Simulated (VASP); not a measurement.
# V (Fd-3m) in VASP: a series of runs

The runs below take V through single point, with RPBE.

All numbers are computed with VASP 6.6.1; they aren't measurements. Logs are shortened: lines on timing, memory, paths and dates and some standing lists are left out, and cuts for length are marked.

**1. The cell of the first run**

Symmetry: Fd-3m, No. 227, cubic system. Conventional cell: a = 5.599 Å, b = 5.599 Å, c = 5.599 Å, α = 90.00°, β = 90.00°, γ = 90.00°. Within 3.2 Å of V (site symmetry -43m) lie 4 V at 2.42 Å.

This isn't the form of V at room conditions, which is bcc.

**2. Single point, RPBE (21.94 Å³/atom)**

File INCAR:

```
ALGO = Normal
EDIFF = 1E-6
ENCUT = 500
GGA = RP
GGA_COMPAT = False
ISIF = 2
ISMEAR = -1
LASPH = True
LCHARG = True
LELF = True
LREAL = False
LVHAR = True
LWAVE = False
NBANDS = 20
NELM = 120
PREC = Accurate
SIGMA = 0.1
```

File KPOINTS:

```
k-points
0
Gamma
  11 11 11
```

File POSCAR:

```
V
1.0
    0.0000000000      2.7993482790      2.7993482790
    2.7993482790      0.0000000000      2.7993482790
    2.7993482790      2.7993482790      0.0000000000
V
2
Direct
    0.1250000000      0.1250000000      0.1250000000
    0.8750000000      0.8750000000      0.8750000000
```

Potentials or basis: VASP PAW PBE potentials, release 64 (V_sv).

Started as:

```
$ cat potpaw_PBE.64/V_sv/POTCAR > POTCAR
$ mpirun -np 1 vasp_std > vasp.out
```

OUTCAR:

```text
EDIFF = 1E-6
   ENCUT = 500
   GGA = RP
   ISIF = 2
   ISMEAR = -1
   LASPH = True
   LREAL = False
   NELM = 120
   PREC = Accurate

 ion  position               nearest neighbor table
   1  0.125  0.125  0.125-   2 2.42   2 2.42   2 2.42   2 2.42
   2  0.875  0.875  0.875-   1 2.42   1 2.42   1 2.42   1 2.42

  LATTYP: Found a face centered cubic cell.
 ALAT       =     5.5986965580

  Lattice vectors:

 A1 = (   0.0000000000,   2.7993482790,   2.7993482790)
 A2 = (   2.7993482790,   0.0000000000,   2.7993482790)
 A3 = (   2.7993482790,   2.7993482790,   0.0000000000)

Analysis of symmetry for initial positions (statically):
=====================================================================
 Subroutine PRICEL returns:
 Original cell was already a primitive cell.

 Routine SETGRP: Setting up the symmetry group for a
 face centered cubic supercell.

 Subroutine GETGRP returns: Found 48 space group operations
 (whereof 12 operations were pure point group operations)
 out of a pool of 48 trial point group operations.

The static configuration has the point symmetry D_3d.
 The point group associated with its full space group is O_h .

Analysis of symmetry for dynamics (positions and initial velocities):
=====================================================================
 Subroutine PRICEL returns:
 Original cell was already a primitive cell.

 Routine SETGRP: Setting up the symmetry group for a
 face centered cubic supercell.

 Subroutine GETGRP returns: Found 48 space group operations
 (whereof 12 operations were pure point group operations)
 out of a pool of 48 trial point group operations.

The dynamic configuration has the point symmetry D_3d.
 The point group associated with its full space group is O_h .

 Subroutine INISYM returns: Found 48 space group operations
 (whereof 12 operations are pure point group operations),
 and found     1 'primitive' translations

----------------------------------------------------------------------------------------

                                     Primitive cell

  volume of cell :      43.8734

  direct lattice vectors                    reciprocal lattice vectors
     0.000000000  2.799348279  2.799348279    -0.178613002  0.178613002  0.178613002
[... 75 lines left out ...]
   NGXF,Y,Z  is equivalent  to a cutoff of  25.20, 25.20, 25.20 a.u.
 SYSTEM =  unknown system
   PREC   = accura    normal or accurate (medium, high low for compatibility)
   ISTART =      0    job   : 0-new  1-cont  2-samecut
   ICHARG =      2    charge: 1-file 2-atom 10-const
   ISPIN  =      1    spin polarized calculation?
   LNONCOLLINEAR =      F non collinear calculations
   LSORBIT =      F    spin-orbit coupling
   LASPH  =      T    aspherical Exc in radial PAW
   ENCUT  =  500.0 eV  36.75 Ry    6.06 a.u.   7.22  7.22  7.22*2*pi/ulx,y,z
   NELM   =    120;   NELMIN=  2; NELMDL= -5     # of ELM steps
   EDIFF  = 0.1E-05   stopping-criterion for ELM
   LREAL  =      F    real-space projection
   EDIFFG = 0.1E-04   stopping-criterion for IOM
   NSW    =      0    number of steps for IOM
   IBRION =     -1    ionic relax: 0-MD 1-quasi-New 2-CG
   NFREE  =      0    steps in history (QN), initial steepest desc. (CG)
   ISIF   =      2    stress and relaxation
   ISYM   =      2    0-nonsym 1-usesym 2-fastsym
   POTIM  = 0.5000    time-step for ionic-motion
   TEBEG  =    0.0;   TEEND  =   0.0 temperature during run
   PSTRESS=    0.0 pullay stress
   NELECT =      26.0000    total number of electrons
   NUPDOWN=      -1.0000    fix difference up-down
   EMIN   =  10.00;   EMAX   =-10.00  energy-range for DOS
   EFERMI =   0.00;   METHOD = LEGACY
   ISMEAR =    -1;   SIGMA  =   0.10  broadening in eV -4-tet -1-fermi 0-gaus
   EFERMI_NEDOS =   21; number of points for ismear=-14 and -15
   IALGO  =     38    algorithm
   IMIX   =      4    mixing-type and parameters
     AMIX     =   0.40;   BMIX     =  1.00
     AMIX_MAG =   1.60;   BMIX_MAG =  1.00
  volume/ion in A,a.u.               =      21.94       148.04
  Fermi-wavevector in a.u.,A,eV,Ry     =   1.375094  2.598551 25.727027  1.890883
  Thomas-Fermi vector in A             =   2.500461
   LORBIT       =      0    0 simple, 1 ext, 2 COOP (PROOUT), +10 PAW based schemes
   GGA     = RP    functional components
   LHFCALC =     F    Hartree Fock is set to
   AEXX    =    0.0000 exact exchange contribution
   IVDW    =     0    specifies the selected vdW correction
   LEPSILON=     F    determine dielectric tensor
   LRPA    =     F    only Hartree local field effects (RPA)
 non-spin polarized calculation
  energy-cutoff  :      500.00
  volume of cell :       43.87
 maximum number of plane-waves:      1139
 NGX is ok and might be reduce to    30

 number of electron      26.0000002 magnetization

 Free energy of the ion-electron system (eV)
  ---------------------------------------------------
  ext. energy  EPLUGINS =         0.00000000
  ---------------------------------------------------
  free energy    TOTEN  =       -12.28761393 eV

  energy without entropy =      -12.06766255  energy(sigma->0) =      -12.17763824

 E-fermi :   4.8215     XC(G=0): -10.0150

 val. band max:        4.8105493009   @ k =  -0.4545   0.1818   0.0000
 cond. band min:       4.8279762983   @ k =  -0.4545   0.2727   0.0000
 fundamental gap:      0.0174269974
 Fermi energy:         4.8215202288

 k-point     1 :       0.0000    0.0000    0.0000
  band No.  band energies     occupation
      1     -59.0256      2.00000
      2     -58.6768      2.00000
      3     -32.9586      2.00000
      4     -32.9586      2.00000
      5     -32.9586      2.00000
      6     -32.4098      2.00000
[... 541 lines left out ...]
     19       8.0987      0.00000
     20      11.5446      0.00000

 [... further k-points ...]
[... 5 lines left out ...]
  --------------------------------------------------------------------------------------
  -------------------------------------------------------------------------------------
  Total       -1.3464829     -1.3464829     -1.3464829      0.0000000      0.0000000      0.0000000
  in kB      -49.1711788    -49.1711788    -49.1711788      0.0000000      0.0000000      0.0000000
  external PRESSURE =     -49.1711788 kB  Pullay stress =       0.0000000 kB

 VOLUME and BASIS-vectors are now :
 -----------------------------------------------------------------------------
  energy-cutoff  :      500.00
  volume of cell :       43.87
      direct lattice vectors                 reciprocal lattice vectors
     0.000000000  2.799348279  2.799348279    -0.178613002  0.178613002  0.178613002
     2.799348279  0.000000000  2.799348279     0.178613002 -0.178613002  0.178613002
     2.799348279  2.799348279  0.000000000     0.178613002  0.178613002 -0.178613002

 POSITION                                       TOTAL-FORCE (eV/Angst)
 -----------------------------------------------------------------------------------
      0.69984      0.69984      0.69984        -0.000000     -0.000000     -0.000000
      4.89886      4.89886      4.89886         0.000000      0.000000      0.000000
 -----------------------------------------------------------------------------------
    total drift:                               -0.000000      0.000000      0.000000

  FREE ENERGIE OF THE ION-ELECTRON SYSTEM (eV)
  ---------------------------------------------------
  free  energy   TOTEN  =       -12.2876139256 eV

  energy  without entropy=      -12.0676625472  energy(sigma->0) =      -12.17763824
```

OSZICAR:

```text
N       E                     dE             d eps       ncg     rms          rms(c)
DAV:   1     0.323442928238E+03    0.32344E+03   -0.16280E+04  2264   0.135E+03
DAV:   2    -0.482715961075E+01   -0.32827E+03   -0.32399E+03  2272   0.460E+02
DAV:   3    -0.132382835006E+02   -0.84111E+01   -0.82064E+01  2744   0.893E+01
DAV:   4    -0.133386076078E+02   -0.10032E+00   -0.99900E-01  2424   0.947E+00
DAV:   5    -0.133399208666E+02   -0.13133E-02   -0.13130E-02  2508   0.116E+00    0.139E+01
DAV:   6    -0.123321153206E+02    0.10078E+01   -0.10041E+01  2592   0.244E+01    0.233E+00
DAV:   7    -0.122796329004E+02    0.52482E-01   -0.46692E-01  2536   0.611E+00    0.206E+00
DAV:   8    -0.122876647440E+02   -0.80318E-02   -0.14685E-02  2456   0.111E+00    0.125E-01
DAV:   9    -0.122876103600E+02    0.54384E-04   -0.38992E-04  2416   0.223E-01    0.686E-02
DAV:  10    -0.122876132711E+02   -0.29111E-05   -0.90834E-05  2496   0.679E-02    0.697E-03
DAV:  11    -0.122876139256E+02   -0.65451E-06   -0.12022E-06  1736   0.118E-02
   1 F= -.12287614E+02 E0= -.12177638E+02  d E =-.219951E+00
```

It took 46 s on 1 thread of Intel Xeon 8481C, shared host; peak memory 0.18 GiB.

Results:

- Free energy: -12.2876 eV
- Pressure: -4.9 GPa
- Band gap on the k mesh: zero (bands 13 and 14 overlap by 0.56 eV)

Levels at points of the mesh, in eV from the Fermi level:
| k point | band 9 | band 10 | band 11 | band 12 | band 13 | band 14 | band 15 | band 16 | band 17 | band 18 |
| --- | --- | --- | --- | --- | --- | --- | --- | --- | --- | --- |
| (0.00, 0.00, 0.00) | -4.83 | -0.70 | -0.70 | -0.44 | -0.44 | -0.44 | 1.34 | 1.34 | 1.34 | 3.16 |

Caveat: the cell stands under tension; the PAW data sets were made with another functional, which shifts forces and pressure a little.

**3. Single point, RPBE**

This run uses another cell than the first one, of 19.59 Å³/atom.

File INCAR:

```
ALGO = Normal
EDIFF = 1E-6
ENCUT = 500
GGA = RP
GGA_COMPAT = F
ISIF = 2
ISMEAR = -1
LASPH = T
LCHARG = T
LELF = T
LREAL = F
LVHAR = T
LWAVE = F
NBANDS = 20
NELM = 120
PREC = Accurate
SIGMA = 0.1
```

File KPOINTS:

```
k-points
0
Gamma
  10 10 10
```

File POSCAR:

```
V
1.0
    0.0000000000      2.6955719391      2.6955719391
    2.6955719391      0.0000000000      2.6955719391
    2.6955719391      2.6955719391      0.0000000000
V
2
Direct
    0.1250000000      0.1250000000      0.1250000000
    0.8750000000      0.8750000000      0.8750000000
```

Potentials or basis: VASP PAW PBE potentials, release 64 (V_sv).

Started as:

```
$ cat potpaw_PBE.64/V_sv/POTCAR > POTCAR
$ mpirun -np 1 vasp_std > vasp.out
```

It took 22 s on 1 thread of Intel Xeon (Emerald Rapids), shared host; peak memory 0.17 GiB.

It converged, with:

- Free energy: -12.3599 eV
- Pressure: 0.2 GPa
- Band gap on the k mesh: zero (bands 13 and 14 overlap by 0.82 eV)

Levels at points of the mesh, in eV from the Fermi level:
| k point | band 10 | band 11 | band 12 | band 13 | band 14 | band 15 | band 16 | band 17 |
| --- | --- | --- | --- | --- | --- | --- | --- | --- |
| (0.00, 0.00, 0.00) | -0.93 | -0.93 | -0.51 | -0.51 | -0.51 | 1.46 | 1.46 | 1.46 |
| (0.50, 0.00, 0.00) | -1.55 | -0.89 | -0.89 | -0.50 | -0.50 | 0.22 | 2.23 | 2.23 |
| (0.50, 0.50, 0.00) | -2.05 | -0.40 | -0.40 | 0.10 | 0.10 | 1.25 | 1.25 | 3.37 |

Caveat: the PAW data sets were made with another functional, which shifts forces and pressure a little.

**4. Single point, RPBE (20.37 Å³/atom)**

This run uses another cell than the first one, of 20.37 Å³/atom.

File INCAR:

```
SYSTEM = V
PREC = Accurate
ENCUT = 500
EDIFF = 1E-6
ISMEAR = -1
SIGMA = 0.1
LREAL = .False.
LASPH = .True.
NELM = 120
ALGO = Normal
ISIF = 2
LWAVE = .False.
LCHARG = .False.
GGA = RP
NBANDS = 20
GGA_COMPAT = .False.
```

File KPOINTS:

```
regular mesh
0
Gamma
  11 11 11
  0 0 0
```

File POSCAR:

```
V
1.0
    0.0000000000      2.7310440588      2.7310440588
    2.7310440588      0.0000000000      2.7310440588
    2.7310440588      2.7310440588      0.0000000000
V
2
Direct
    0.1250000000      0.1250000000      0.1250000000
    0.8750000000      0.8750000000      0.8750000000
```

Started as:

```
$ cat potpaw_PBE.64/V_sv/POTCAR > POTCAR
$ mpirun -np 1 vasp_std > vasp.out
```

Wall time 35 s (1 thread of Intel Xeon 8481C, shared host); peak memory 0.17 GiB.

Results (log left out):

- Free energy: -12.3534 eV
- Pressure: -1.8 GPa
- Band gap on the k mesh: zero (bands 13 and 14 overlap by 0.64 eV)

Levels at points of the mesh, in eV from the Fermi level:
```
           k point  band 10  band 11  band 12  band 13  band 14  band 15  band 16  band 17
(0.00, 0.00, 0.00)    -0.85    -0.85    -0.48    -0.48    -0.48     1.42     1.42     1.42
```

Caveat: the PAW data sets were made with another functional, which shifts forces and pressure a little.

**5. Summary**

```tsv
cell	k mesh	gap on the mesh (eV)	pressure (GPa)
a = 3.959 Å, angles 60.0°, 2 atoms	11 × 11 × 11	none	-4.9
a = 3.812 Å, angles 60.0°, 2 atoms	10 × 10 × 10	none	0.2
a = 3.862 Å, angles 60.0°, 2 atoms	11 × 11 × 11	none	-1.8
```

Alike in all rows: task single point; level RPBE; potentials or basis VASP PAW PBE potentials, release 64 (V_sv); no spin polarisation; cutoff (eV) 500; smearing fermi-dirac 0.1 eV.

Caveats: the PAW data sets were made with another functional, which shifts forces and pressure a little; the cell stands under tension (at least some runs).

Absolute energies hang on the potentials; compare differences alone.

The gap in the log of VASP goes by the Fermi energy; the results here count the filled bands.